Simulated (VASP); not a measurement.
Ti3In:

```
In Ti
1.0
     0.00000    3.32106    3.32106
     3.32106    0.00000    3.32106
     3.32106    3.32106    0.00000
In Ti
1 3
Direct
  0.50000 0.50000 0.50000
  0.25000 0.25000 0.25000
  0.00000 0.00000 0.00000
  0.75000 0.75000 0.75000
```

Base run:

```yaml
Program: VASP 6.6.1
Functional: LDA
Potentials_or_basis: VASP PAW LDA potentials, release 64 (In_d, Ti_sv)
Cutoff: 500 eV
k_mesh: 7 × 7 × 7
Occupations: fermi-dirac, width 0.05 eV
Spin: no spin polarisation
```

Its results: band gap on the k mesh zero (an odd number of electrons rules out a gap without spin polarisation); pressure -9.0 GPa.

The run is repeated on the same cell with these changes: functional from LDA to r2SCAN; potentials or basis from VASP PAW LDA potentials, release 64 (In_d, Ti_sv) to VASP PAW PBE potentials, release 64 (In_d, Ti_sv); cutoff from 500 eV to 550 eV. What comes out?

Band gap on the k mesh zero (an odd number of electrons rules out a gap without spin polarisation); pressure -1.9 GPa.

Caveats: spin-orbit coupling is left out, which moves the levels of the heavy elements; the cell stands under tension (at least some runs); the PAW data sets were made with another functional, which shifts forces and pressure a little (at least some runs).

Wall-clock times with 4 atoms in the input: LDA single point, 69 s; r2SCAN single point, 5.1 min. They ran on one MPI rank of Intel Xeon Platinum 8259CL (Skylake/Cascade Lake). Launch command: `mpirun -np 1 vasp_std > vasp.out`. Each time covers all that its run computed. The hosts were shared, so the times are rough.
